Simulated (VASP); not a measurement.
# Mn (Im-3m) in VASP: notebook, part 2 of 2

VASP 6.6.1. The steps go on from the part before.

### Step 3. Single point, PBEsol, collinear spin, ferromagnetic start

This run uses another cell than the first one, of 11.14 Å³/atom, 1.073 times its volume.

Contents of INCAR:

```
SYSTEM = Mn
ALGO = Normal
EDIFF = 1E-6
ENCUT = 520
GGA = PS
ISIF = 2
ISMEAR = 0
ISPIN = 2
LASPH = .True.
LCHARG = .False.
LMAXMIX = 4
LORBIT = 11
LREAL = .False.
LWAVE = .False.
MAGMOM = 4
NBANDS = 16
NELM = 150
PREC = Accurate
SIGMA = 0.1
```

Contents of KPOINTS:

```
k-points
0
Gamma
  8 8 8
  0 0 0
```

Contents of POSCAR:

```
Mn
1.0
   -1.4070850358      1.4070850358      1.4070850358
    1.4070850358     -1.4070850358      1.4070850358
    1.4070850358      1.4070850358     -1.4070850358
Mn
1
Direct
    0.0000000000      0.0000000000      0.0000000000
```

Potentials or basis: VASP PAW PBE potentials, release 64 (Mn_pv).

Started as:

```console
cat potpaw_PBE.64/Mn_pv/POTCAR > POTCAR
mpirun -np 1 vasp_std > vasp.out
```

OUTCAR:

```text
SYSTEM = Mn
   EDIFF = 1E-6
   ENCUT = 520
   GGA = PS
   ISIF = 2
   ISMEAR = 0
   ISPIN = 2
   LASPH = .True.
   LORBIT = 11
   LREAL = .False.
   NELM = 150
   PREC = Accurate

 ion  position               nearest neighbor table
   1  0.000  0.000  0.000-

  LATTYP: Found a body centered cubic cell.
 ALAT       =     2.8141700716

  Lattice vectors:

 A1 = (  -1.4070850358,   1.4070850358,   1.4070850358)
 A2 = (   1.4070850358,  -1.4070850358,   1.4070850358)
 A3 = (   1.4070850358,   1.4070850358,  -1.4070850358)

Analysis of symmetry for initial positions (statically):
=====================================================================
 Subroutine PRICEL returns:
 Original cell was already a primitive cell.

 Routine SETGRP: Setting up the symmetry group for a
 body centered cubic supercell.

 Subroutine GETGRP returns: Found 48 space group operations
 (whereof 48 operations were pure point group operations)
 out of a pool of 48 trial point group operations.

The static configuration has the point symmetry O_h .

[... 181 lines left out ...]
 k-point     1 :       0.0000    0.0000    0.0000
  band No.  band energies     occupation
      1     -38.0580      1.00000
      2     -38.0580      1.00000
      3     -38.0580      1.00000
      4       1.6021      1.00000
      5       8.3706      1.00000
      6       8.3706      1.00000
[... 435 lines left out ...]
      5       6.7589      1.00000
      6       8.8732      1.00000
[... 8 lines left out ...]
     15      42.3898      0.00000
     16      42.9596      0.00000

 [... further k-points ...]

 spin component 2

 k-point     1 :       0.0000    0.0000    0.0000
  band No.  band energies     occupation
      1     -37.2281      1.00000
      2     -37.2281      1.00000
      3     -37.2281      1.00000
      4       1.7243      1.00000
      5       8.9971      1.00000
      6       8.9971      1.00000
[... 435 lines left out ...]
      5       7.3769      1.00000
      6       9.4774      1.00000
[... 8 lines left out ...]
     15      42.7974      0.00000
     16      43.1527      0.00000

 [... further k-points ...]
[... 5 lines left out ...]
  --------------------------------------------------------------------------------------
  -------------------------------------------------------------------------------------
  Total       -1.1251171     -1.1251171     -1.1251171      0.0000000     -0.0000000      0.0000000
  in kB     -161.7660121   -161.7660121   -161.7660121      0.0000000     -0.0000000      0.0000000
  external PRESSURE =    -161.7660121 kB  Pullay stress =       0.0000000 kB

 VOLUME and BASIS-vectors are now :
 -----------------------------------------------------------------------------
  energy-cutoff  :      520.00
  volume of cell :       11.14
      direct lattice vectors                 reciprocal lattice vectors
    -1.407085036  1.407085036  1.407085036     0.000000000  0.355344551  0.355344551
     1.407085036 -1.407085036  1.407085036     0.355344551  0.000000000  0.355344551
     1.407085036  1.407085036 -1.407085036     0.355344551  0.355344551  0.000000000

 POSITION                                       TOTAL-FORCE (eV/Angst)
 -----------------------------------------------------------------------------------
      0.00000      0.00000      0.00000         0.000000     -0.000000      0.000000
 -----------------------------------------------------------------------------------
    total drift:                                0.000000      0.000000      0.000000

  FREE ENERGIE OF THE ION-ELECTRON SYSTEM (eV)
  ---------------------------------------------------
  free  energy   TOTEN  =        -9.5818468655 eV

  energy  without entropy=       -9.5725494443  energy(sigma->0) =       -9.57719815

 total charge

# of ion       s       p       d       tot
------------------------------------------
    1        0.407   6.386   5.119  11.912

 magnetization (x)

# of ion       s       p       d       tot
------------------------------------------
    1       -0.003  -0.013   0.752   0.735
```

OSZICAR:

```text
N       E                     dE             d eps       ncg     rms          rms(c)
DAV:   1     0.797006025898E+02    0.79701E+02   -0.69280E+03  1920   0.105E+03
DAV:   2    -0.807599919589E+01   -0.87777E+02   -0.83018E+02  2016   0.266E+02
DAV:   3    -0.981167949168E+01   -0.17357E+01   -0.17320E+01  2216   0.400E+01
DAV:   4    -0.981763499305E+01   -0.59555E-02   -0.59553E-02  2240   0.228E+00
DAV:   5    -0.981767169766E+01   -0.36705E-04   -0.36704E-04  2192   0.163E-01    0.191E+01
DAV:   6    -0.953000531157E+01    0.28767E+00   -0.22971E+00  2232   0.294E+01    0.393E+00
DAV:   7    -0.957677621224E+01   -0.46771E-01   -0.13662E-01  1968   0.355E+00    0.239E+00
DAV:   8    -0.958590511483E+01   -0.91289E-02   -0.56629E-03  2128   0.104E+00    0.856E-01
DAV:   9    -0.958152662540E+01    0.43785E-02   -0.33883E-03  2224   0.731E-01    0.307E-01
DAV:  10    -0.958185554002E+01   -0.32891E-03   -0.63424E-04  1912   0.250E-01    0.124E-01
DAV:  11    -0.958184450090E+01    0.11039E-04   -0.23439E-05  2264   0.482E-02    0.380E-02
DAV:  12    -0.958184667346E+01   -0.21726E-05   -0.84702E-06  1984   0.262E-02    0.675E-03
DAV:  13    -0.958184686545E+01   -0.19199E-06   -0.25480E-07  1088   0.561E-03
   1 F= -.95818469E+01 E0= -.95771982E+01  d E =-.929742E-02  mag=     0.7348
```

stdout:

```text
POSCAR found type information on POSCAR Mn
 POSCAR found :  1 types and       1 ions
 scaLAPACK will be used
 -----------------------------------------------------------------------------
|                                                                             |
|                                                                             |
|     You enforced a specific xc type in the INCAR file but a different       |
|     I HOPE YOU KNOW WHAT YOU ARE DOING!                                     |
|                                                                             |
 -----------------------------------------------------------------------------

 LDA part: xc-table for (Slater+PW92), standard interpolation
 POSCAR, INCAR and KPOINTS ok, starting setup
 FFT: planning ... GRIDC
 FFT: planning ... GRID_SOFT
 FFT: planning ... GRID
 WAVECAR not read
 entering main loop
```

Wall time 14 s (1 thread of Intel Xeon 8259CL, shared host); peak memory 0.13 GiB.

What came out:

```
Free energy                                           : -9.5818 eV
Pressure                                              : -16.2 GPa
Net moment                                            : 0.73 μB per cell
Site moments                                          : Mn +0.73 μB
Valence electrons inside the program's atomic spheres : Mn 11.91
```

Levels at points of the mesh, in eV from the Fermi level:
Spin up:
| k point | band 4 | band 5 | band 6 | band 7 | band 8 | band 9 | band 10 | band 11 |
| --- | --- | --- | --- | --- | --- | --- | --- | --- |
| (0.00, 0.00, 0.00) | -8.50 | -1.74 | -1.74 | -1.74 | -0.03 | -0.03 | 23.47 | 23.47 |
| (0.50, 0.00, 0.00) | -4.92 | -3.09 | 0.00 | 0.24 | 0.60 | 1.59 | 8.73 | 17.69 |
| (0.50, 0.50, 0.50) | -4.80 | -4.80 | 1.25 | 1.25 | 1.25 | 10.25 | 10.25 | 10.25 |
Spin down:
```tsv
k point	band 2	band 3	band 4	band 5	band 6	band 7	band 8	band 9	band 10	band 11
(0.00, 0.00, 0.00)	-47.33	-47.33	-8.38	-1.11	-1.11	-1.11	0.85	0.85	23.48	23.48
(0.50, 0.00, 0.00)	-47.56	-47.34	-4.49	-2.53	0.71	0.81	1.14	2.32	9.22	17.77
(0.50, 0.50, 0.50)	-47.82	-47.82	-4.22	-4.22	1.96	1.96	1.96	10.40	10.40	10.40
```

Caveat: the k points lie up to 0.39 Å⁻¹ apart; the PAW data sets were made with another functional, which shifts forces and pressure a little; the moment fell far below its start of 4 μB, so a state of higher moment may lie lower in energy.

### Step 4. Relaxation of cell and atoms, PBEsol

This run uses another cell than the first one, of 11.14 Å³/atom, 1.073 times its volume.

Contents of INCAR:

```
  PREC = Accurate
  ENCUT = 600
  EDIFF = 1E-6
  ISMEAR = 0
  SIGMA = 0.1
  LREAL = F
  LASPH = T
  NELM = 100
  ALGO = Normal
  ISIF = 3
  LWAVE = F
  LCHARG = F
  GGA = PS
  IBRION = 2
  NSW = 80
  EDIFFG = -0.05
```

Contents of KPOINTS:

```
regular mesh
0
Gamma
  10 10 10
```

POSCAR is that of step 3.

Started as:

```console
cat potpaw_PBE.64/Mn_pv/POTCAR > POTCAR
mpirun -np 1 vasp_std > vasp.out
```

Run time: 24 s. Hardware: 1 thread of Intel Xeon 8259CL, shared host; peak memory 0.13 GiB.

Results (log left out):

```
Free energy                            : -9.5915 eV
Relaxed volume                         : 10.38 Å³/atom
Relaxed cell                           : a = 2.380 Å, b = 2.380 Å, c = 2.380 Å, α = 109.47°, β = 109.47°, γ = 109.47°
Space group after relaxing (to 0.05 Å) : Im-3m (No. 229)
Energy gained by relaxing              : 47.3 meV/atom
Ionic steps                            : 4
Pressure after relaxing                : -0.2 GPa
```

The path:
```csv
step,energy change (eV),largest force (eV/Å),pressure (GPa),volume (Å³)
1,0.0000,0.0000,-18.57,11.14
2,0.1175,0.0000,49.58,9.19
3,-0.0472,0.0000,-0.85,10.41
4,-0.0473,0.0000,-0.18,10.38
```

Final structure:
```
Mn
1.0
    -1.37432    1.37432    1.37432
     1.37432   -1.37432    1.37432
     1.37432    1.37432   -1.37432
Mn
1
Direct
  0.00000 0.00000 0.00000
```

Levels at points of the mesh, in eV from the Fermi level:
```
           k point  band 2  band 3  band 4  band 5  band 6  band 7  band 8  band 9  band 10
(0.00, 0.00, 0.00)  -47.85  -47.85   -8.84   -1.67   -1.67   -1.67    0.33    0.33    24.00
(0.50, 0.00, 0.00)  -48.12  -47.85   -5.20   -3.21    0.34    0.65    0.69    2.05     9.67
(0.50, 0.50, 0.50)  -48.44  -48.44   -5.08   -5.08    1.67    1.67    1.67   10.86    10.86
```

Caveat: the PAW data sets were made with another functional, which shifts forces and pressure a little; the run has no spin polarisation. Spin polarisation is off, so any magnetic state and its effect on volume and gap are missing.

### Step 5. Single point, PBEsol

Contents of INCAR:

```
PREC = Accurate
ENCUT = 520
EDIFF = 1E-6
ISMEAR = 0
SIGMA = 0.1
LREAL = F
LASPH = T
NELM = 100
ALGO = Normal
ISIF = 2
LWAVE = F
LCHARG = T
GGA = PS
LELF = T
LVHAR = T
NBANDS = 12
```

Contents of KPOINTS:

```
regular mesh
0
Gamma
  22 22 22
```

Contents of POSCAR:

```
Mn
1.0
   -1.3744709162      1.3744709162      1.3744709162
    1.3744709162     -1.3744709162      1.3744709162
    1.3744709162      1.3744709162     -1.3744709162
Mn
1
Direct
    0.0000000000      0.0000000000      0.0000000000
```

Started as:

```console
cat potpaw_PBE.64/Mn_pv/POTCAR > POTCAR
mpirun -np 1 vasp_std > vasp.out
```

Run time: 47 s. Hardware: 1 thread of Intel Xeon 8259CL, shared host; peak memory 0.15 GiB.

Results (log left out):

| Quantity | Value |
| --- | --- |
| Free energy | -9.5904 eV |
| Pressure | 0.0 GPa |

Levels at points of the mesh, in eV from the Fermi level:
```csv
k point,band 2,band 3,band 4,band 5,band 6,band 7,band 8,band 9,band 10,band 11
"(0.00, 0.00, 0.00)",-47.85,-47.85,-8.85,-1.67,-1.67,-1.67,0.33,0.33,24.00,24.00
"(0.50, 0.00, 0.00)",-48.12,-47.85,-5.19,-3.20,0.34,0.65,0.68,2.05,9.66,18.20
"(0.50, 0.50, 0.50)",-48.44,-48.44,-5.08,-5.08,1.67,1.67,1.67,10.85,10.85,10.85
```

Caveat: the PAW data sets were made with another functional, which shifts forces and pressure a little; the run has no spin polarisation. Spin polarisation is off, so any magnetic state and its effect on volume and gap are missing.

### Step 6. Overview

```csv
task,spin,cell,k mesh,cutoff (eV),gap on the mesh (eV),pressure (GPa)
single point,off,"a = 2.381 Å, angles 109.5°, 1 atom",10 × 10 × 10,520,none,0.0
single point,"collinear, ferromagnetic start","a = 2.437 Å, angles 109.5°, 1 atom",8 × 8 × 8,520,none,-16.2
relaxation of cell and atoms,off,"relaxed from a = 2.437 Å, angles 109.5°, 1 atom",10 × 10 × 10,600,none,-0.2
single point,off,"a = 2.381 Å, angles 109.5°, 1 atom",22 × 22 × 22,520,none,0.0
```

Alike in all rows: level PBEsol; potentials or basis VASP PAW PBE potentials, release 64 (Mn_pv); smearing gaussian 0.1 eV.

Caveats: some runs use coarse meshes; the PAW data sets were made with another functional, which shifts forces and pressure a little; the moment fell far below its start of 4 μB, so a state of higher moment may lie lower in energy (some runs).

Total energies depend on the potentials used, so only differences within one code and one set of settings carry meaning.
